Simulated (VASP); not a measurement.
Wanted: the native input for a VASP 6.6.1 run.

| Item | Value |
| --- | --- |
| Task | single point |
| Functional | PBE |
| Potentials or basis | VASP PAW PBE potentials, release 64 (Si, Te) |
| Cutoff | 500 eV |
| k mesh | 8 × 8 × 6 |
| Occupations | fermi-dirac, width 0.05 eV |
| Spin | no spin polarisation |
| Dipole correction | no |
| Further INCAR settings | ALGO = Normal; EDIFF = 1e-06; NBANDS = 12 |

The structure of SiTe lies in POSCAR:

```
SiTe
1.0
    3.6894067001      0.0000000000      0.0000000000
   -1.8447033501      3.1951199270      0.0000000000
    0.0000000000      0.0000000000      4.9429730801
Si Te
1 1
Direct
    0.0000000000      0.0000000000      0.5000000000
    0.0000000000      0.0000000000      0.0000000000
```

The input as run:

INCAR

```
SYSTEM = SiTe
PREC     = Accurate       ! precision mode
ENCUT    = 500            ! plane-wave cutoff, eV
EDIFF    = 1E-6           ! SCF threshold, eV
ISMEAR   = -1             ! smearing method
SIGMA    = 0.05           ! smearing width, eV
LREAL    = .FALSE.        ! projectors in reciprocal space
LASPH    = .TRUE.         ! aspherical terms in the spheres
NELM     = 120            ! most SCF steps
ALGO     = Normal         ! electronic algorithm
ISIF     = 2              ! what is computed and relaxed
LWAVE    = .FALSE.        ! write WAVECAR
LCHARG   = .FALSE.        ! write CHGCAR
GGA      = PE             ! functional
NBANDS   = 12             ! bands
GGA_COMPAT= .FALSE.
```

KPOINTS

```
regular mesh
0
G
  8 8 6
  0 0 0
```

Potentials or basis: VASP PAW PBE potentials, release 64 (Si, Te).

The run is started by

```console
$ cat potpaw_PBE.64/Si/POTCAR potpaw_PBE.64/Te/POTCAR > POTCAR
$ mpirun -np 1 vasp_std > vasp.out
```

Results of the run:

| Item | Value |
| --- | --- |
| Pressure | 1.5 GPa |
| Band gap on the k mesh | zero (bands 5 and 6 overlap by 1.77 eV) |

Caveat: the stress differs along the axes, from -2 to 9 GPa; spin-orbit coupling is left out, which moves the levels of the heavy elements; this functional lacks dispersion, which binds layers or chains, so the pressure and a relaxed spacing across them are unreliable.

It took 18 s on 1 thread of Intel(R) Xeon(R) Processor (Emerald Rapids) (shared host), peak memory 0.18 GiB.
